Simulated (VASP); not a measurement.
A run of VASP 6.6.1 is set up as follows.

The input INCAR:

```
SYSTEM = Ga2SnO
PREC     = Accurate       ! precision mode
ENCUT    = 600            ! plane-wave cutoff, eV
EDIFF    = 1E-6           ! SCF threshold, eV
ISMEAR   = 0              ! smearing method
SIGMA    = 0.15           ! smearing width, eV
LREAL    = .FALSE.        ! projectors in reciprocal space
LASPH    = .TRUE.         ! aspherical terms in the spheres
NELM     = 120            ! most SCF steps
ALGO     = Normal         ! electronic algorithm
ISIF     = 2              ! what is computed and relaxed
LWAVE    = .FALSE.        ! write WAVECAR
LCHARG   = .FALSE.        ! write CHGCAR
GGA      = PE             ! functional
NBANDS   = 31             ! bands
GGA_COMPAT= .FALSE.
```

File KPOINTS:

```
Automatic mesh
0
G
  4 4 4
  0 0 0
```

Contents of POSCAR:

```
Ga2SnO
1.0
   -2.5303906505      1.6458244743      4.4748066419
    2.5303906505     -1.6458244743      4.4748066419
    2.5303906505      1.6458244743     -4.4748066419
Ga Sn O
2 1 1
Direct
    0.8228038599      0.3228038599      0.5000000000
    0.1771961401      0.6771961401      0.5000000000
    0.5000000000      0.0000000000      0.5000000000
    0.5000000000      0.5000000000      0.0000000000
```

Potentials or basis: VASP PAW PBE potentials, release 64 (Ga_d, Sn_d, O).

Run with:

```bash
$ cat potpaw_PBE.64/Ga_d/POTCAR potpaw_PBE.64/Sn_d/POTCAR potpaw_PBE.64/O/POTCAR > POTCAR
$ mpirun -np 1 vasp_std > vasp.out
```

Question: Estimate the pressure.

Answer: 0.1 GPa.

Question: What does it give for the band gap on the k mesh?

Answer: Zero (bands 23 and 24 overlap by 1.96 eV).

Stress tensor (GPa, compression positive):
```
 0.34  0.00  0.00
 0.00 -0.27  0.00
 0.00  0.00  0.34
```

Caveat: the k points lie up to 0.51 Å⁻¹ apart, too coarse for converged energies and pressures of a metal; spin-orbit coupling is left out, which moves the levels of the heavy elements.

The PBE single point behind this (4 atoms in its input) took 82 s (wall time) on one MPI rank of Intel Xeon (Emerald Rapids). The host was shared with other jobs, which can slow a run.
